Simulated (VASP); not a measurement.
A run of VASP 6.6.1 is set up as follows.

The input INCAR:

```
SYSTEM = MgSe
PREC = Accurate
ENCUT = 600
EDIFF = 1E-6
ISMEAR = 0
SIGMA = 0.05
LREAL = .FALSE.
LASPH = .TRUE.
NELM = 120
ALGO = Normal
ISIF = 2
LWAVE = .FALSE.
LCHARG = .FALSE.
GGA = PS
NBANDS = 16
GGA_COMPAT = .FALSE.
```

Contents of KPOINTS:

```
Automatic mesh
0
G
  6 6 4
  0 0 0
```

File POSCAR:

```
MgSe
1.0
    4.3390439279      0.0000000000      0.0000000000
   -2.1695219639      3.7577222697      0.0000000000
    0.0000000000      0.0000000000      6.4161442561
Mg Se
2 2
Direct
    0.6666666667      0.3333333333      0.5270945305
    0.3333333333      0.6666666667      1.0270945305
    0.6666666667      0.3333333333      0.8773908112
    0.3333333333      0.6666666667      0.3773908112
```

Potentials or basis: VASP PAW PBE potentials, release 64 (Mg, Se).

Run with:

```sh
$ cat potpaw_PBE.64/Mg/POTCAR potpaw_PBE.64/Se/POTCAR > POTCAR
$ mpirun -np 1 vasp_std > vasp.out
```

**Question.** What does it give for the band gap on the k mesh?

**Answer.** 2.58 eV.

**Question.** Predict the largest force.

**Answer.** 2.785 eV/Å.

**Question.** What does it give for the pressure?

**Answer.** 3.3 GPa.

Forces on the atoms (eV/Å):
```
Mg   0.000  0.000 -2.785
Mg   0.000  0.000 -2.785
Se   0.000  0.000  2.785
Se   0.000  0.000  2.785
```

Caveat: the stress differs along the axes, from -3 to 17 GPa; the PAW data sets were made with another functional, which shifts forces and pressure a little.

Time and hardware: the PBEsol single point behind this (4 atoms in its input) took 22 s of wall time on one MPI rank of Intel Xeon 6975P-C (Granite Rapids). The host was shared with other jobs.
